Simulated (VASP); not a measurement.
Here is a VASP 6.6.1 calculation.

Contents of INCAR:

```
SYSTEM = Si
  ALGO = Normal
  EDIFF = 1E-6
  ENCUT = 400
  GGA = PS
  GGA_COMPAT = .FALSE.
  ISIF = 2
  ISMEAR = 0
  LASPH = .TRUE.
  LCHARG = .TRUE.
  LELF = .TRUE.
  LREAL = .FALSE.
  LVHAR = .TRUE.
  LWAVE = .FALSE.
  NBANDS = 48
  NELM = 120
  PREC = Accurate
  SIGMA = 0.05
```

Contents of KPOINTS:

```
k-points
0
G
  2 2 2
  0 0 0
```

POSCAR

```
Si
1.0
    0.0000000000      5.4300000000      5.4300000000
    5.4300000000      0.0000000000      5.4300000000
    5.4300000000      5.4300000000      0.0000000000
Si
17
Direct
   -0.0088139042     -0.0081444751      0.0253153775
    0.1222126151      0.1226601289      0.1346746777
    0.0008019337      0.0015118785      0.5072085635
    0.1153415285      0.1160435543      0.6527973297
    0.0180793738      0.4939924494     -0.0058922652
    0.1221908840      0.6206667587      0.1346483425
    0.0008209945      0.4906959484      0.5071790055
    0.1655870166      0.6075094843      0.6196599448
    0.4935388582      0.0185219153     -0.0059681400
    0.6199932781      0.1227129834      0.1347249540
    0.4900183241      0.0014711786      0.5072658379
    0.6068434622      0.1661480663      0.6196018416
    0.4935137201      0.4940540516     -0.0059433702
    0.6512177716      0.6516433702      0.0456371087
    0.5239904236      0.5245843462      0.4270298343
    0.6067899632      0.6076188766      0.6196214549
    0.7883687845      0.7887757827      0.6342076427
```

Potentials or basis: VASP PAW PBE potentials, release 64 (Si).

Command:

```bash
$ cat potpaw_PBE.64/Si/POTCAR > POTCAR
$ mpirun -np 1 vasp_std > vasp.out
```

**Question.** Estimate the largest force.

**Answer.** 0.015 eV/Å.

**Question.** Predict the band gap on the k mesh.

**Answer.** Zero (bands 34 and 35 overlap by 0.09 eV).

**Question.** What does it give for the pressure?

**Answer.** 2.4 GPa.

Stress tensor (GPa, compression positive):
```
 2.43 -0.46  0.46
-0.46  2.43  0.46
 0.46  0.46  2.43
```

Caveat: the k points lie up to 0.50 Å⁻¹ apart; the PAW data sets were made with another functional, which shifts forces and pressure a little.

Timing: the PBEsol single point behind this (17 atoms in its input) took 97 s (wall time) on one MPI rank of Intel Xeon (Emerald Rapids). The host was shared with other jobs.
